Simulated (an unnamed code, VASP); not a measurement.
AlN: VASP beside the unnamed code

Contents of INCAR:

```
PREC     = Accurate       # precision mode
ENCUT    = 600            # plane-wave cutoff, eV
EDIFF    = 1E-6           # SCF threshold, eV
ISMEAR   = 0              # smearing method
SIGMA    = 0.02           # smearing width, eV
LREAL    = F              # projectors in reciprocal space
LASPH    = T              # aspherical terms in the spheres
NELM     = 120            # most SCF steps
ALGO     = Normal         # electronic algorithm
ISIF     = 2              # what is computed and relaxed
LWAVE    = F              # write WAVECAR
LCHARG   = F              # write CHGCAR
GGA      = CA             # functional
NBANDS   = 11             # bands
GGA_COMPAT= F
```

Contents of KPOINTS:

```
Automatic mesh
0
Gamma
  10 10 10
```

POSCAR

```
AlN
1.0
    0.0000000000      2.1710498760      2.1710498760
    2.1710498760      0.0000000000      2.1710498760
    2.1710498760      2.1710498760      0.0000000000
Al N
1 1
Direct
    0.0000000000      0.0000000000      0.0000000000
    0.2500000000      0.2500000000      0.2500000000
```

Input for the unnamed code:

```yaml
crystal:
  lattice:
    - [0.0, 2.171049876, 2.171049876]
    - [2.171049876, 0.0, 2.171049876]
    - [2.171049876, 2.171049876, 0.0]
  atoms:
    - { symbol: Al, position: [0.0, 0.0, 0.0] }
    - { symbol: "N", position: [0.25, 0.25, 0.25] }
basis:
  ecutwfc: 420
kpoints:
  mp_grid: { grid: [10, 10, 10] }
  band_path:
    path:
      - [[0.0, 0.0, 0.0], [-0.5, -0.5, 0.0], [-0.375, -0.375, 0.25]]
      - [[-0.375, 0.0, 0.375], [0.0, 0.0, 0.0], [0.0, 0.0, 0.5], [-0.5, -0.25, 0.25], [-0.5, -0.5, 0.0]]
    npoints: 10
hamiltonian:
  xc: lda
  pseudopotentials: { kind: paw, paw: { folder: soft_1 } }
scf:
  occupations: { method: gaussian, width: 0.02 }
  n_extra_bands: 7
output:
  forces: true
  stress: true
  eigenvalues: true
```

Alike in both runs: task single point; functional LDA; k mesh 10 × 10 × 10; occupations gaussian, width 0.02 eV; no spin polarisation.

|  | VASP | unnamed code |
| --- | --- | --- |
| version | VASP 6.6.1 | unnamed code |
| potentials or method | VASP PAW LDA potentials, release 64 (Al, N), cutoff 600 eV | scalar-relativistic, plane waves, PAW |
| valence electrons in the cell | 8 | 8 |

The unnamed code gave:

| Item | Value |
| --- | --- |
| gap on the k mesh at the Fermi level (eV) | 3.25 |
| least direct gap on the mesh (eV) | 4.39 |
| pressure (GPa) | 0.0 |

**Question.** What did VASP give for the same quantities?

**Answer.** gap on the k mesh at the Fermi level (eV): 3.23; least direct gap on the mesh (eV): 4.39; pressure (GPa): 0.6.

LDA's correlation is that of Perdew and Zunger in VASP and of Perdew and Wang (1992) in the unnamed code.

Time and hardware:

|  | VASP | unnamed code |
| --- | --- | --- |
| wall time | not given | 0.91 s |
| run on | 1 core | 4 threads |
| processor | Intel Xeon Platinum 8488C (Sapphire Rapids) | Arm Neoverse V1 |
| launch command | `mpirun -np 1 vasp_std > vasp.out` | `dft run input.yaml --threads 4 --pin off --max-ram 10240MiB --backend cpu --events-out ev --progress --plain --runs-dir out` |

Each run was timed once on a host shared with other jobs, which can slow it. A run may also have computed things that aren't shown. The unnamed code was a development build.
